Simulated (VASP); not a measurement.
# PrTaF2 (I4/mmm) in VASP: single point with PBE

Aim: the single point of PrTaF2 with PBE.

Program: VASP 6.6.1. These are calculated values, not measurements. Logs are shortened: lines on timing, memory, paths and dates and some standing lists are left out, and cuts for length are marked.

## 1. The cell of the first run

The structure is tetragonal, space group I4/mmm (No. 139). The conventional cell has a = 4.812 Å, b = 4.812 Å, c = 6.425 Å, α = 90.00°, β = 90.00°, γ = 90.00°. Within 3.5 Å of Pr (site symmetry 4/mmm) lie 4 F at 2.41 Å and 6 Ta at 3.21 to 3.40 Å. Within 3.5 Å of Ta (site symmetry 4/mmm) lie 4 F at 2.41 Å and 6 Pr at 3.21 to 3.40 Å. Within 3.5 Å of F (site symmetry mmm) lie 2 Pr at 2.41 Å and 2 Ta at 2.41 Å and 6 F at 3.21 to 3.40 Å.

The cell was generated, and may not be a known phase.

## 2. Single point, PBE

Input file INCAR:

```
ALGO     = Normal         # electronic algorithm
EDIFF    = 1E-6           # SCF threshold, eV
ENCUT    = 600            # plane-wave cutoff, eV
GGA      = PE             # functional
GGA_COMPAT= F            
ISIF     = 2              # what is computed and relaxed
ISMEAR   = 0              # smearing method
LASPH    = T              # aspherical terms in the spheres
LCHARG   = F              # write CHGCAR
LMAXMIX  = 6              # l up to which the mixer works
LREAL    = F              # projectors in reciprocal space
LWAVE    = F              # write WAVECAR
NBANDS   = 27             # bands
NELM     = 200            # most SCF steps
PREC     = Accurate       # precision mode
SIGMA    = 0.2            # smearing width, eV
```

Input file KPOINTS:

```
k-points
0
Gamma
  6 6 6
```

Input file POSCAR:

```
PrTaF2
1.0
   -2.4059706631      2.4059706631      3.2122531199
    2.4059706631     -2.4059706631      3.2122531199
    2.4059706631      2.4059706631     -3.2122531199
Pr Ta F
1 1 2
Direct
    0.5000000000      0.5000000000      0.0000000000
    0.0000000000      0.0000000000      0.0000000000
    0.5000000000      0.0000000000      0.5000000000
    0.0000000000      0.5000000000      0.5000000000
```

Potentials or basis: VASP PAW PBE potentials, release 64 (Pr, Ta_pv, F).

On the command line:

```
cat potpaw_PBE.64/Pr/POTCAR potpaw_PBE.64/Ta_pv/POTCAR potpaw_PBE.64/F/POTCAR > POTCAR
mpirun -np 1 vasp_std > vasp.out
```

OUTCAR:

```text
EDIFF = 1E-6
   ENCUT = 600
   GGA = PE
   ISIF = 2
   ISMEAR = 0
   LASPH = T
   LREAL = F
   NELM = 200
   PREC = Accurate

 ion  position               nearest neighbor table
   1  0.500  0.500  0.000-   3 2.41   4 2.41   3 2.41   4 2.41   2 3.21   2 3.21   2 3.40   2 3.40
                             2 3.40   2 3.40
   2  0.000  0.000  0.000-   3 2.41   4 2.41   4 2.41   3 2.41   1 3.21   1 3.21   1 3.40   1 3.40
                             1 3.40   1 3.40
   3  0.500  0.000  0.500-   1 2.41   2 2.41   1 2.41   2 2.41
   4  0.000  0.500  0.500-   1 2.41   2 2.41   2 2.41   1 2.41

  LATTYP: Found a body centered tetragonal cell.
 ALAT       =     4.8119413262
 C/A-ratio  =     1.3351173267

  Lattice vectors:

 A1 = (  -2.4059706631,   2.4059706631,   3.2122531199)
 A2 = (   2.4059706631,  -2.4059706631,   3.2122531199)
 A3 = (   2.4059706631,   2.4059706631,  -3.2122531199)

Analysis of symmetry for initial positions (statically):
=====================================================================
 Subroutine PRICEL returns:
 Original cell was already a primitive cell.

 Routine SETGRP: Setting up the symmetry group for a
 body centered tetragonal supercell.

 Subroutine GETGRP returns: Found 16 space group operations
 (whereof 16 operations were pure point group operations)
 out of a pool of 16 trial point group operations.

The static configuration has the point symmetry D_4h.

Analysis of symmetry for dynamics (positions and initial velocities):
=====================================================================
 Subroutine PRICEL returns:
 Original cell was already a primitive cell.

 Routine SETGRP: Setting up the symmetry group for a
 body centered tetragonal supercell.

 Subroutine GETGRP returns: Found 16 space group operations
 (whereof 16 operations were pure point group operations)
 out of a pool of 16 trial point group operations.

The dynamic configuration has the point symmetry D_4h.

 Subroutine INISYM returns: Found 16 space group operations
 (whereof 16 operations are pure point group operations),
 and found     1 'primitive' translations

----------------------------------------------------------------------------------------

                                     Primitive cell

  volume of cell :      74.3790

  direct lattice vectors                    reciprocal lattice vectors
    -2.405970663  2.405970663  3.212253120     0.000000000  0.207816333  0.155653985
     2.405970663 -2.405970663  3.212253120     0.207816333  0.000000000  0.155653985
     2.405970663  2.405970663 -3.212253120     0.207816333  0.207816333  0.000000000

  length of vectors
     4.679311891  4.679311891  4.679311891     0.259645511  0.259645511  0.293896676

  position of ions in fractional coordinates (direct lattice)
     0.500000000  0.500000000  0.000000000
     0.000000000  0.000000000  0.000000000
     0.500000000  0.000000000  0.500000000
     0.000000000  0.500000000  0.500000000

  ion indices of the primitive-cell ions
   primitive index   ion index
                 1           1
                 2           2
                 3           3
                 4           4

----------------------------------------------------------------------------------------

 KPOINTS: k-points

Automatic generation of k-mesh.
 Grid dimensions read from file:
 generate k-points for:    6    6    6

 Generating k-lattice:

  Cartesian coordinates                     Fractional coordinates (reciprocal lattice)
     0.000000000  0.034636055  0.025942331     0.166666667 -0.000000000  0.000000000
     0.034636055  0.000000000  0.025942331    -0.000000000  0.166666667  0.000000000
     0.034636055  0.034636055  0.000000000     0.000000000  0.000000000  0.166666667

  Length of vectors
     0.043274252  0.043274252  0.048982779

  Shift w.r.t. Gamma in fractional coordinates (k-lattice)
     0.000000000  0.000000000  0.000000000

 Subroutine IBZKPT returns following result:
 ===========================================

 Found     30 irreducible k-points:

 Following reciprocal coordinates:
            Coordinates               Weight
  0.000000  0.000000  0.000000      1.000000
  0.166667 -0.000000  0.000000      8.000000
  0.333333 -0.000000  0.000000      8.000000
  0.500000 -0.000000  0.000000      4.000000
  0.166667  0.166667  0.000000      8.000000
  0.333333  0.166667  0.000000     16.000000
[... 16 lines left out ...]
 -0.333333 -0.333333  0.166667      8.000000
 -0.166667 -0.333333  0.166667      8.000000
 [... further k-points ...]
   k-points           NKPTS =     30   k-points in BZ     NKDIM =     30   number of bands    NBANDS=     27
   number of dos      NEDOS =    301   number of ions     NIONS =      4
   total plane-waves  NPLWV =  64000
   dimension x,y,z NGX =    40 NGY =   40 NGZ =   40
   dimension x,y,z NGXF=    80 NGYF=   80 NGZF=   80
   ions per type =               1   1   2
   NGX,Y,Z   is equivalent  to a cutoff of  14.21, 14.21, 14.21 a.u.
   NGXF,Y,Z  is equivalent  to a cutoff of  28.42, 28.42, 28.42 a.u.
 SYSTEM =  unknown system
   PREC   = accura    normal or accurate (medium, high low for compatibility)
   ISTART =      0    job   : 0-new  1-cont  2-samecut
   ICHARG =      2    charge: 1-file 2-atom 10-const
   ISPIN  =      1    spin polarized calculation?
   LNONCOLLINEAR =      F non collinear calculations
   LSORBIT =      F    spin-orbit coupling
   LASPH  =      T    aspherical Exc in radial PAW
   ENCUT  =  600.0 eV  44.10 Ry    6.64 a.u.   9.35  9.35  9.35*2*pi/ulx,y,z
   NELM   =    200;   NELMIN=  2; NELMDL= -5     # of ELM steps
   EDIFF  = 0.1E-05   stopping-criterion for ELM
   LREAL  =      F    real-space projection
   EDIFFG = 0.1E-04   stopping-criterion for IOM
   NSW    =      0    number of steps for IOM
   IBRION =     -1    ionic relax: 0-MD 1-quasi-New 2-CG
   NFREE  =      0    steps in history (QN), initial steepest desc. (CG)
   ISIF   =      2    stress and relaxation
   ISYM   =      2    0-nonsym 1-usesym 2-fastsym
   POTIM  = 0.5000    time-step for ionic-motion
   TEBEG  =    0.0;   TEEND  =   0.0 temperature during run
   PSTRESS=    0.0 pullay stress
   NELECT =      38.0000    total number of electrons
   NUPDOWN=      -1.0000    fix difference up-down
   EMIN   =  10.00;   EMAX   =-10.00  energy-range for DOS
   EFERMI =   0.00;   METHOD = LEGACY
   ISMEAR =     0;   SIGMA  =   0.20  broadening in eV -4-tet -1-fermi 0-gaus
   EFERMI_NEDOS =   21; number of points for ismear=-14 and -15
   IALGO  =     38    algorithm
   IMIX   =      4    mixing-type and parameters
     AMIX     =   0.40;   BMIX     =  1.00
     AMIX_MAG =   1.60;   BMIX_MAG =  1.00
  volume/ion in A,a.u.               =      18.59       125.48
  Fermi-wavevector in a.u.,A,eV,Ry     =   1.308738  2.473155 23.303977  1.712794
  Thomas-Fermi vector in A             =   2.439384
   LORBIT       =      0    0 simple, 1 ext, 2 COOP (PROOUT), +10 PAW based schemes
   GGA     = PE    functional components
   LHFCALC =     F    Hartree Fock is set to
   AEXX    =    0.0000 exact exchange contribution
   IVDW    =     0    specifies the selected vdW correction
   LEPSILON=     F    determine dielectric tensor
   LRPA    =     F    only Hartree local field effects (RPA)
 non-spin polarized calculation
 Gauss-broadening in eV      SIGMA  =   0.20
  energy-cutoff  :      600.00
  volume of cell :       74.38
 maximum number of plane-waves:      2505
 NGX is ok and might be reduce to    40

 number of electron      37.9999989 magnetization

 Free energy of the ion-electron system (eV)
  ---------------------------------------------------
  ext. energy  EPLUGINS =         0.00000000
  ---------------------------------------------------
  free energy    TOTEN  =       -25.57062412 eV

  energy without entropy =      -25.34563258  energy(sigma->0) =      -25.45812835

 E-fermi :   5.3389     XC(G=0): -10.4426

 val. band max:        5.3302241154   @ k =   0.0000   0.0000   0.0000
 cond. band min:       5.3408273106   @ k =   0.3333   0.3333   0.1667
 fundamental gap:      0.0106031953
 Fermi energy:         5.3388805176

 k-point     1 :       0.0000    0.0000    0.0000
  band No.  band energies     occupation
      1     -30.6317      2.00000
      2     -30.0676      2.00000
      3     -30.0676      2.00000
      4     -29.7100      2.00000
      5     -20.7074      2.00000
      6     -20.7045      2.00000
[... 19 lines left out ...]
     26       5.7638      0.00266
     27       5.7638      0.00266

 k-point     2 :       0.1667   -0.0000    0.0000
  band No.  band energies     occupation
      1     -30.6355      2.00000
      2     -30.0678      2.00000
      3     -30.0665      2.00000
      4     -29.7065      2.00000
      5     -20.7620      2.00000
      6     -20.6811      2.00000
[... 19 lines left out ...]
     26       5.7643      0.00263
     27       5.7922      0.00135

 k-point     3 :       0.3333   -0.0000    0.0000
  band No.  band energies     occupation
      1     -30.6429      2.00000
      2     -30.0681      2.00000
      3     -30.0645      2.00000
      4     -29.6992      2.00000
      5     -20.8702      2.00000
      6     -20.6307      2.00000
[... 19 lines left out ...]
     26       5.9472      0.00002
     27       6.3245      0.00000

 k-point     4 :       0.5000   -0.0000    0.0000
  band No.  band energies     occupation
      1     -30.6465      2.00000
      2     -30.0683      2.00000
      3     -30.0636      2.00000
      4     -29.6954      2.00000
      5     -20.9225      2.00000
      6     -20.6054      2.00000
[... 19 lines left out ...]
     26       6.4316      0.00000
     27       6.5523      0.00000
[... 516 lines left out ...]
      4     -29.7005      2.00000
      5     -20.8745      2.00000
      6     -20.6271      2.00000
[... 19 lines left out ...]
     26       6.1764      0.00000
     27       6.5782      0.00000

 k-point    23 :      -0.3333   -0.3333    0.1667
  band No.  band energies     occupation
      1     -30.6348      2.00000
      2     -30.0749      2.00000
      3     -30.0643      2.00000
      4     -29.7011      2.00000
      5     -20.7762      2.00000
      6     -20.6984      2.00000
[... 19 lines left out ...]
     26       6.1199      0.00000
     27       6.3296      0.00000

 k-point    24 :      -0.1667   -0.3333    0.1667
  band No.  band energies     occupation
      1     -30.6409      2.00000
      2     -30.0688      2.00000
      3     -30.0677      2.00000
      4     -29.6962      2.00000
      5     -20.7711      2.00000
      6     -20.6732      2.00000
[... 19 lines left out ...]
     26       5.9684      0.00001
     27       6.3338      0.00000

 [... further k-points ...]
[... 5 lines left out ...]
  --------------------------------------------------------------------------------------
  -------------------------------------------------------------------------------------
  Total       -2.7540845     -2.7540845     -3.0708744      0.0000000      0.0000000      0.0000000
  in kB      -59.3249585    -59.3249585    -66.1488405      0.0000000      0.0000000      0.0000000
  external PRESSURE =     -61.5995859 kB  Pullay stress =       0.0000000 kB

 VOLUME and BASIS-vectors are now :
 -----------------------------------------------------------------------------
  energy-cutoff  :      600.00
  volume of cell :       74.38
      direct lattice vectors                 reciprocal lattice vectors
    -2.405970663  2.405970663  3.212253120     0.000000000  0.207816333  0.155653985
     2.405970663 -2.405970663  3.212253120     0.207816333  0.000000000  0.155653985
     2.405970663  2.405970663 -3.212253120     0.207816333  0.207816333  0.000000000

 POSITION                                       TOTAL-FORCE (eV/Angst)
 -----------------------------------------------------------------------------------
      0.00000      0.00000      3.21225         0.000000      0.000000     -0.000000
      0.00000      0.00000      0.00000        -0.000000     -0.000000      0.000000
      0.00000      2.40597      0.00000         0.000000     -0.000000      0.000000
      2.40597      0.00000      0.00000         0.000000     -0.000000     -0.000000
 -----------------------------------------------------------------------------------
    total drift:                               -0.000000     -0.000000      0.000000

  FREE ENERGIE OF THE ION-ELECTRON SYSTEM (eV)
  ---------------------------------------------------
  free  energy   TOTEN  =       -25.5706241230 eV

  energy  without entropy=      -25.3456325792  energy(sigma->0) =      -25.45812835
```

It used 220 s of CPU time on 1 thread of Intel Xeon 8481C, with other jobs on the host.

What came out:

| Item | Value |
| --- | --- |
| Free energy | -25.5706 eV |
| Pressure | -6.2 GPa |
| Band gap on the k mesh | zero (bands 19 and 20 overlap by 0.22 eV) |

Caveat: the cell stands under tension; spin-orbit coupling is left out, which moves the levels of the heavy elements; the run has no spin polarisation; semilocal functionals describe open f shells poorly, which spoils levels, moments and volumes.
